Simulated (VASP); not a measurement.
# Cd (P6_3/mmc) in VASP: a series of runs, part 2 of 2

VASP 6.6.1. Earlier steps stand in the parts before.

## 4. Single point, PBEsol (equal xx and yy strain of +1 %)

File INCAR:

```
  PREC = Accurate
  ENCUT = 500
  EDIFF = 1E-6
  ISMEAR = -1
  SIGMA = 0.05
  LREAL = F
  LASPH = T
  NELM = 120
  ALGO = Normal
  ISIF = 2
  LWAVE = F
  LCHARG = F
  GGA = PS
  NBANDS = 19
  GGA_COMPAT = F
```

File KPOINTS:

```
regular mesh
0
Gamma
  14 14 7
```

File POSCAR:

```
Cd
1.0
    3.0086612332      0.0000000000      0.0000000000
   -1.5043306165      2.6055770593      0.0000000000
    0.0000000000      0.0000000000      5.6176500000
Cd
2
Direct
    0.3333333333      0.6666666667      0.2500000000
    0.6666666667      0.3333333333      0.7500000000
```

Command:

```bash
$ cat potpaw_PBE.64/Cd/POTCAR > POTCAR
$ mpirun -np 1 vasp_std > vasp.out
```

Wall time 51 s (1 thread of Intel Xeon 8481C, shared host); peak memory 0.2 GiB.

It converged, with:

```yaml
Free_energy: -2.3799 eV
Pressure: -2.3 GPa
Band_gap_on_the_k_mesh: zero (bands 12 and 13 overlap by 4.17 eV)
```

Stress tensor (GPa, compression positive):
```
-2.35  0.00  0.00
 0.00 -2.35  0.00
 0.00  0.00 -2.09
```

Levels at points of the mesh, in eV from the Fermi level:
| k point | band 9 | band 10 | band 11 | band 12 | band 13 | band 14 | band 15 | band 16 |
| --- | --- | --- | --- | --- | --- | --- | --- | --- |
| (0.00, 0.00, 0.00) | -8.66 | -8.40 | -8.40 | -2.96 | -2.96 | 10.67 | 14.26 | 14.44 |
| (0.50, 0.00, 0.00) | -8.16 | -8.14 | -2.35 | -1.92 | 1.96 | 2.98 | 3.07 | 5.19 |

Caveat: the cell differs from its parent crystal (equal xx and yy strain of +1 %); the PAW data sets were made with another functional, which shifts forces and pressure a little.

## 5. Single point, PBEsol (22.12 Å³/atom)

This run uses another cell than the first one, of 22.12 Å³/atom.

File INCAR:

```
PREC     = Accurate       # precision mode
ENCUT    = 500            # plane-wave cutoff, eV
EDIFF    = 1E-6           # SCF threshold, eV
ISMEAR   = -1             # smearing method
SIGMA    = 0.05           # smearing width, eV
LREAL    = False          # projectors in reciprocal space
LASPH    = True           # aspherical terms in the spheres
NELM     = 120            # most SCF steps
ALGO     = Normal         # electronic algorithm
ISIF     = 2              # what is computed and relaxed
LWAVE    = False          # write WAVECAR
LCHARG   = False          # write CHGCAR
GGA      = PS             # functional
NBANDS   = 19             # bands
GGA_COMPAT= False
```

KPOINTS is that of step 4.

File POSCAR:

```
Cd
1.0
    3.0034924056      0.0000000000      0.0000000000
   -1.5017462028      2.6011007233      0.0000000000
    0.0000000000      0.0000000000      5.6640789650
Cd
2
Direct
    0.3333333333      0.6666666667      0.2500000000
    0.6666666667      0.3333333333      0.7500000000
```

Potentials or basis: VASP PAW PBE potentials, release 64 (Cd).

Command:

```bash
$ cat potpaw_PBE.64/Cd/POTCAR > POTCAR
$ mpirun -np 1 vasp_std > vasp.out
```

OUTCAR:

```text
PREC = Accurate
   ENCUT = 500
   EDIFF = 1E-6
   ISMEAR = -1
   LREAL = False
   LASPH = True
   NELM = 120
   ISIF = 2
   GGA = PS

 ion  position               nearest neighbor table
   1  0.333  0.667  0.250-   2 3.32   2 3.32   2 3.32   2 3.32   2 3.32   2 3.32
   2  0.667  0.333  0.750-   1 3.32   1 3.32   1 3.32   1 3.32   1 3.32   1 3.32

  LATTYP: Found a hexagonal cell.
 ALAT       =     3.0034924056
 C/A-ratio  =     1.8858309595

  Lattice vectors:

[... 715 lines left out ...]
 [... further k-points ...]

------------------------ aborting loop because EDIFF is reached ----------------------------------------

  FORCE on cell =-STRESS in cart. coord.  units (eV):
  Direction    XX          YY          ZZ          XY          YZ          ZX
  --------------------------------------------------------------------------------------
  -------------------------------------------------------------------------------------
  Total       -0.6569659     -0.6569659     -0.6240362      0.0000000     -0.0000000      0.0000000
  in kB      -23.7870398    -23.7870398    -22.5947387      0.0000000     -0.0000000      0.0000000
  external PRESSURE =     -23.3896061 kB  Pullay stress =       0.0000000 kB

 VOLUME and BASIS-vectors are now :
 -----------------------------------------------------------------------------
  energy-cutoff  :      500.00
  volume of cell :       44.25
      direct lattice vectors                 reciprocal lattice vectors
     3.003492406  0.000000000  0.000000000     0.332945739  0.192226312  0.000000000
    -1.501746203  2.601100723  0.000000000     0.000000000  0.384452625  0.000000000
     0.000000000  0.000000000  5.664078965     0.000000000  0.000000000  0.176551211

 POSITION                                       TOTAL-FORCE (eV/Angst)
 -----------------------------------------------------------------------------------
     -0.00000      1.73407      1.41602        -0.000000      0.000000      0.000000
      1.50175      0.86703      4.24806         0.000000     -0.000000      0.000000
 -----------------------------------------------------------------------------------
    total drift:                               -0.000000      0.000000      0.000000

  FREE ENERGIE OF THE ION-ELECTRON SYSTEM (eV)
  ---------------------------------------------------
  free  energy   TOTEN  =        -2.3772197250 eV

  energy  without entropy=       -2.3709185915  energy(sigma->0) =       -2.37406916
```

OSZICAR:

```text
N       E                     dE             d eps       ncg     rms          rms(c)
DAV:   1     0.170384882023E+03    0.17038E+03   -0.12786E+04  3648   0.123E+03
DAV:   2     0.142267190191E+01   -0.16896E+03   -0.16317E+03  3798   0.326E+02
DAV:   3    -0.253729087294E+01   -0.39600E+01   -0.39521E+01  4195   0.570E+01
DAV:   4    -0.254432799216E+01   -0.70371E-02   -0.70359E-02  4039   0.223E+00
DAV:   5    -0.254434903405E+01   -0.21042E-04   -0.21042E-04  4034   0.121E-01    0.409E+00
DAV:   6    -0.238914386006E+01    0.15521E+00   -0.37060E-01  3992   0.732E+00    0.335E+00
DAV:   7    -0.237883209911E+01    0.10312E-01   -0.27427E-02  3969   0.148E+00    0.188E+00
DAV:   8    -0.237718059143E+01    0.16515E-02   -0.31126E-03  3919   0.678E-01    0.863E-02
DAV:   9    -0.237719805503E+01   -0.17464E-04   -0.31600E-05  4065   0.575E-02    0.409E-02
DAV:  10    -0.237721984794E+01   -0.21793E-04   -0.16720E-05  3920   0.437E-02    0.322E-03
DAV:  11    -0.237721972497E+01    0.12298E-06   -0.96664E-08  2175   0.298E-03
   1 F= -.23772197E+01 E0= -.23740692E+01  d E =-.630113E-02
```

stdout:

```text
POSCAR found type information on POSCAR Cd
 POSCAR found :  1 types and       2 ions
 scaLAPACK will be used
 -----------------------------------------------------------------------------
|                                                                             |
|                                                                             |
|     You enforced a specific xc type in the INCAR file but a different       |
|     I HOPE YOU KNOW WHAT YOU ARE DOING!                                     |
|                                                                             |
 -----------------------------------------------------------------------------

 LDA part: xc-table for (Slater+PW92), standard interpolation
 POSCAR, INCAR and KPOINTS ok, starting setup
 FFT: planning ... GRIDC
 FFT: planning ... GRID_SOFT
 FFT: planning ... GRID
 WAVECAR not read
 entering main loop
```

Wall time 37 s (1 thread of Intel Xeon (Emerald Rapids), shared host); peak memory 0.2 GiB.

What came out:

| Property | Result |
| --- | --- |
| Free energy | -2.3772 eV |
| Pressure | -2.3 GPa |
| Band gap on the k mesh | zero (bands 12 and 13 overlap by 4.23 eV) |

Caveat: the PAW data sets were made with another functional, which shifts forces and pressure a little.

## 6. Single point, PBEsol (21.05 Å³/atom)

This run uses another cell than the first one, of 21.05 Å³/atom.

File INCAR:

```
SYSTEM = Cd
  PREC = Accurate
  ENCUT = 500
  EDIFF = 1E-6
  ISMEAR = -1
  SIGMA = 0.05
  LREAL = .False.
  LASPH = .True.
  NELM = 120
  ALGO = Normal
  ISIF = 2
  LWAVE = .False.
  LCHARG = .False.
  GGA = PS
  NBANDS = 19
  GGA_COMPAT = .False.
```

File KPOINTS:

```
Automatic mesh
0
Gamma
  14 14 7
  0 0 0
```

File POSCAR:

```
Cd
1.0
    2.9538387825      0.0000000000      0.0000000000
   -1.4769193912      2.5580994242      0.0000000000
    0.0000000000      0.0000000000      5.5704406252
Cd
2
Direct
    0.3333333333      0.6666666667      0.2500000000
    0.6666666667      0.3333333333      0.7500000000
```

Potentials or basis: VASP PAW PBE potentials, release 64 (Cd).

Command:

```bash
$ cat potpaw_PBE.64/Cd/POTCAR > POTCAR
$ mpirun -np 1 vasp_std > vasp.out
```

It took 34 s on 1 thread of Intel Xeon (Emerald Rapids), shared host; peak memory 0.2 GiB.

The run converged. Its results:

| Item | Value |
| --- | --- |
| Free energy | -2.3914 eV |
| Pressure | 0.4 GPa |
| Band gap on the k mesh | zero (bands 12 and 13 overlap by 4.33 eV) |

Stress tensor (GPa, compression positive):
```
 0.79  0.00  0.00
 0.00  0.79  0.00
 0.00  0.00 -0.39
```

Levels at points of the mesh, in eV from the Fermi level:
```
           k point  band 8  band 9  band 10  band 11  band 12  band 13  band 14  band 15  band 16  band 17
(0.00, 0.00, 0.00)   -8.71   -8.71    -8.44    -8.44    -3.20    -3.03    10.68    14.55    15.12    15.12
(0.50, 0.00, 0.00)   -8.48   -8.16    -8.14    -2.44    -1.87     2.01     3.02     3.29     5.31     8.47
```

Caveat: the PAW data sets were made with another functional, which shifts forces and pressure a little.

## 7. Overview

| cell | cutoff (eV) | gap on the mesh (eV) | pressure (GPa) |
| --- | --- | --- | --- |
| a = 3.018, b = 3.018, c = 5.692 Å, angles 90.0, 90.0, 120.0°, 2 atoms | 520 | none | -3.0 |
| a = 3.037, b = 3.037, c = 5.728 Å, angles 90.0, 90.0, 120.0°, 2 atoms | 520 | none | -3.7 |
| a = 3.009, b = 3.009, c = 5.618 Å, angles 90.0, 90.0, 120.0°, 2 atoms | 500 | none | -2.3 |
| a = 3.003, b = 3.003, c = 5.664 Å, angles 90.0, 90.0, 120.0°, 2 atoms | 500 | none | -2.3 |
| a = 2.954, b = 2.954, c = 5.570 Å, angles 90.0, 90.0, 120.0°, 2 atoms | 500 | none | 0.4 |

Alike in all rows: task single point; level PBEsol; potentials or basis VASP PAW PBE potentials, release 64 (Cd); no spin polarisation; k mesh 14 × 14 × 7; smearing fermi-dirac 0.05 eV.

Caveats: the PAW data sets were made with another functional, which shifts forces and pressure a little; the cell stands under tension (at least some runs).

Absolute energies hang on the potentials; compare differences alone.
